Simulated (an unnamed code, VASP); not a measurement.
**One calculation of SiO2, two programs**

```
CELL_PARAMETERS angstrom
-2.46092 2.46188 3.64217
2.46261 -2.46183 3.64306
2.46264 2.46344 -3.64211
ATOMIC_POSITIONS crystal
Si 0.00001 0.00000 0.99998
Si 0.75001 0.25003 0.50001
O 0.97412 0.62495 0.84910
O 0.37493 0.22409 0.34944
O 0.77551 0.12507 0.15056
O 0.87543 0.02587 0.65090
```

Change from the starting cell: all atoms moved at random, sigma 0.05 Å a component, cell strained at random, sigma 0.1; relaxed back.

Alike in both runs: functional LDA; k mesh 6 × 6 × 6; occupations gaussian, width 0.05 eV; no spin polarisation.

The unnamed code relaxed the structure, and its values are those at the end. VASP's run is a single point on that final structure, the one shown.

|  | VASP | unnamed code |
| --- | --- | --- |
| version | VASP 6.6.1 | unnamed code |
| potentials or method | VASP PAW LDA potentials, release 64 (Si, O) | scalar-relativistic, plane waves, PAW |
| plane-wave cutoff (eV) | 600 | 420 |
| valence electrons in the cell | 32 | 32 |

|  | VASP | unnamed code | unnamed code less VASP |
| --- | --- | --- | --- |
| gap on the k mesh at the Fermi level (eV) | 5.77 | 5.77 | -0.001 |
| least direct gap on the mesh (eV) | 5.77 | 5.77 | -0.001 |
| pressure (GPa) | 0.3 | 0.0 | -0.30 |
| rms of the force components (eV/Å) | 0.011 | 0.000 | -0.0105 |

LDA's correlation is that of Perdew and Zunger in VASP and of Perdew and Wang (1992) in the unnamed code.

How long it took:

|  | unnamed code | VASP |
| --- | --- | --- |
| wall time | 268 s | not given |
| run on | 1 thread | 1 core |
| processor | Intel Xeon Platinum 8259CL (Skylake/Cascade Lake) | virtual AMD Turin |
| launch command | `dft run input.yaml --threads 1 --pin off --max-ram 2560MiB --backend cpu --events-out ev --progress --plain --runs-dir out` | `mpirun -np 1 vasp_std > vasp.out` |

Each time is that of a single run on a host shared with other jobs, which can slow it. The unnamed code's time covers its whole relaxation, of 10 steps. The unnamed code was a development build. These times show the scale of the cost.
